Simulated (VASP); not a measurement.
A run of VASP 6.6.1 is set up as follows.

INCAR

```
SYSTEM = Sn23O48
ALGO = Normal
EDIFF = 1E-6
EDIFFG = -0.03
ENCUT = 520
GGA = PS
IBRION = 2
ISIF = 2
ISMEAR = -1
ISYM = 0
LASPH = .TRUE.
LCHARG = .FALSE.
LREAL = Auto
LUSENCCL = .FALSE.
LWAVE = .FALSE.
NELECT = 614.0
NELM = 100
NSW = 100
PREC = Accurate
SIGMA = 0.05
```

The input KPOINTS:

```
Automatic mesh
0
Gamma
  1 1 1
  0.25 0.25 0.25
```

POSCAR

```
Sn23O48
1.0
    9.5380920000      0.0000000000      0.0000000000
    0.0000000000      9.5380920000      0.0000000000
    0.0000000000      0.0000000000      9.6363030000
Sn O
23 48
Direct
    0.9972230000      0.9985760000      0.0001990000
    0.9999560000      0.0000260000      0.3351800000
    0.0025250000      0.9972290000      0.6689810000
    0.9992680000      0.4981490000      0.0015460000
    0.9970610000      0.5012960000      0.3312150000
    0.9955160000      0.4984370000      0.6665210000
    0.5011020000      0.9995440000      0.0015690000
    0.5057070000      0.9966530000      0.3295160000
    0.4988390000      0.9963900000      0.6684150000
    0.4996720000      0.4991370000      0.0005480000
    0.4955690000      0.4983770000      0.6667730000
    0.2479960000      0.2498470000      0.1673010000
    0.2463280000      0.2484760000      0.4963330000
    0.2492600000      0.2473650000      0.8316550000
    0.2492080000      0.7510260000      0.1701240000
    0.2475640000      0.7489030000      0.5002860000
    0.2552350000      0.7466020000      0.8356530000
    0.7513410000      0.2520690000      0.1678900000
    0.7471970000      0.2525460000      0.5006970000
    0.7463620000      0.2496300000      0.8358270000
    0.7496020000      0.7516210000      0.1680150000
    0.7507760000      0.7512130000      0.4999590000
    0.7504080000      0.7505210000      0.8350100000
    0.1533460000      0.1523190000      0.9981040000
    0.1532250000      0.1516810000      0.3331540000
    0.1504450000      0.1520310000      0.6652950000
    0.1515630000      0.6538400000      0.0013640000
    0.1537710000      0.6564120000      0.3311440000
    0.1523410000      0.6566940000      0.6664440000
    0.6505320000      0.1557980000      0.0020480000
    0.6549400000      0.1554850000      0.3316400000
    0.6514060000      0.1518250000      0.6665650000
    0.6544010000      0.6519740000      0.0006670000
    0.6532660000      0.6547520000      0.3315220000
    0.6572200000      0.6521770000      0.6653830000
    0.3496350000      0.3450920000      0.0016890000
    0.3486630000      0.3506470000      0.3315770000
    0.3496480000      0.3448350000      0.6644210000
    0.3470710000      0.8465690000      0.0026110000
    0.3477060000      0.8453890000      0.3358560000
    0.3431840000      0.8456420000      0.6689250000
    0.8495950000      0.3491050000      0.9981690000
    0.8452880000      0.3468300000      0.3335040000
    0.8472910000      0.3512030000      0.6663100000
    0.8431800000      0.8472500000      0.9985950000
    0.8489380000      0.8462770000      0.3324190000
    0.8491150000      0.8451580000      0.6649890000
    0.0988040000      0.4023610000      0.1679900000
    0.0960790000      0.3989790000      0.4980050000
    0.0980630000      0.4038040000      0.8346500000
    0.0940480000      0.9071310000      0.1657050000
    0.0984480000      0.9030220000      0.5033660000
    0.0966740000      0.9013170000      0.8370340000
    0.5959240000      0.4020680000      0.1691310000
    0.5950670000      0.4015880000      0.4996360000
    0.5939940000      0.4047460000      0.8326930000
    0.5918060000      0.9042240000      0.1673060000
    0.5969080000      0.9041840000      0.4998230000
    0.5979320000      0.9038270000      0.8333860000
    0.4055680000      0.1010740000      0.1687940000
    0.4044550000      0.0940490000      0.4995480000
    0.4008930000      0.0915080000      0.8334070000
    0.4065980000      0.5975640000      0.1709260000
    0.4029420000      0.5956210000      0.4991420000
    0.4035130000      0.5977120000      0.8304290000
    0.9016980000      0.0924800000      0.1648460000
    0.9032120000      0.0965920000      0.4995340000
    0.9013820000      0.0970290000      0.8351120000
    0.9043620000      0.5978400000      0.1646580000
    0.9002490000      0.5945170000      0.4985770000
    0.9072600000      0.5979100000      0.8326300000
```

Potentials or basis: VASP PAW PBE potentials, release 64 (Sn_d, O).

Run with:

```sh
$ cat potpaw_PBE.64/Sn_d/POTCAR potpaw_PBE.64/O/POTCAR > POTCAR
$ mpirun -np 1 vasp_std > vasp.out
```

(1) Predict the energy gained by relaxing.

Answers

(1) 45.1 meV/atom.

Caveat: the cell carries a net charge on a neutralising background, which shifts energy and pressure.

Cost: the PBEsol relaxation behind this (71 atoms in its input) took 60 min of wall time on one NVIDIA H100 GPU, with one MPI rank of AMD EPYC 7R13 (Zen 3). The host and GPU were shared, so the time is rough.
